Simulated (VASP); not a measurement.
Set up this calculation in VASP 6.6.1, as the native input.

| Property | Result |
| --- | --- |
| Task | single point |
| Functional | PBE |
| Potentials or basis | VASP PAW PBE potentials, release 64 (Sb) |
| Cutoff | 520 eV |
| k mesh | 12 × 12 × 12 |
| Occupations | gaussian, width 0.15 eV |
| Spin | no spin polarisation |
| Dipole correction | no |
| Further INCAR settings | ALGO = Normal; EDIFF = 1e-07; NBANDS = 12 |

The structure of Sb lies in POSCAR:

```
Sb
1.0
    2.1506003320      1.2416496806      3.7440000000
   -2.1506003320      1.2416496806      3.7440000000
    0.0000000000     -2.4832993611      3.7440000000
Sb
2
Direct
    0.2847243465      0.1860858263      0.1499816221
    0.7663600000      0.7663600000      0.7663600000
```

This cell differs from its parent crystal: atom 1 (Sb) moved by (+0.300, -0.300) A along [1 1 0] and z.

The input as run:

INCAR

```
PREC     = Accurate       # precision mode
ENCUT    = 520            # plane-wave cutoff, eV
EDIFF    = 1E-7           # SCF threshold, eV
ISMEAR   = 0              # smearing method
SIGMA    = 0.15           # smearing width, eV
LREAL    = F              # projectors in reciprocal space
LASPH    = T              # aspherical terms in the spheres
NELM     = 80             # most SCF steps
ALGO     = Normal         # electronic algorithm
ISIF     = 2              # what is computed and relaxed
LWAVE    = F              # write WAVECAR
LCHARG   = F              # write CHGCAR
GGA      = PE             # functional
NBANDS   = 12             # bands
```

KPOINTS

```
regular mesh
0
Gamma
  12 12 12
```

Potentials or basis: VASP PAW PBE potentials, release 64 (Sb).

Run with:

```sh
$ cat potpaw_PBE.64/Sb/POTCAR > POTCAR
$ mpirun -np 1 vasp_std > vasp.out
```

Results of the run:

```
Pressure               : 11.5 GPa
Largest force          : 4.116 eV/Å
Band gap on the k mesh : zero (bands 5 and 6 overlap by 0.60 eV)
```

Caveat: the cell differs from its parent crystal (atom 1 (Sb) moved by (+0.300, -0.300) A along [1 1 0] and z); the stress differs along the axes, from 8 to 18 GPa; spin-orbit coupling is left out, which moves the levels of the heavy elements; forces of over 1 eV/Å act on the atoms, so gaps and moduli don't describe the material at rest.

Wall time 9.1 min on 1 thread of Intel Xeon 8259CL, with other jobs on the host, peak memory 0.63 GiB.
